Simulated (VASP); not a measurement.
Runs of VASP 6.6.1 on PbSe. The structure is that of space group Fm-3m (No. 225), or close to it. The cells are those of the table. 

```tsv
task	cell	gap on the mesh (eV)	pressure (GPa)
single point	a = 4.316 Å, angles 60.0, 60.0, 90.0°, 2 atoms	0.55	2.0
single point	a = 4.165 Å, angles 60.0, 60.0, 90.0°, 2 atoms	(b)	(a)
single point	a = 4.089 Å, angles 60.0, 60.0, 90.0°, 2 atoms	0.17	15.1
single point	a = 4.432 Å, angles 60.0, 60.0, 90.0°, 2 atoms	0.80	-2.0
relaxation of cell and atoms	relaxed to -2 GPa from a = 4.369 Å, angles 60.0, 60.0, 90.0°, 2 atoms	0.80	-2.0
```

Alike in all rows: level r2SCAN; potentials or basis VASP PAW PBE potentials, release 64 (Pb_d, Se); no spin polarisation; k mesh 6 × 6 × 6; cutoff (eV) 550; smearing gaussian 0.01 eV.

**Question.** Fill in the values left out.

**Answer.** (a) 10.1; (b) 0.11.

Caveats: the PAW data sets were made with another functional, which shifts forces and pressure a little; spin-orbit coupling is left out, which moves the levels of the heavy elements; the cell stands under pressure (at least some runs); the cell is relaxed towards a set pressure, so the run minimises the enthalpy, not the energy (at least some runs).

A k mesh can miss the band edges, and the runs leave out spin-orbit coupling on Pb, Se.

Wall time of the runs with 2 atoms in the input: r2SCAN single point (4 runs), 40 s to 1.7 min each; r2SCAN cell relaxation, 3 min. They ran on one MPI rank of Intel Xeon (Emerald Rapids) or Intel Xeon 8481C. Launch command: `mpirun -np 1 vasp_std > vasp.out`. Each time covers all that its run computed. The hosts were shared with other jobs, which can slow a run.
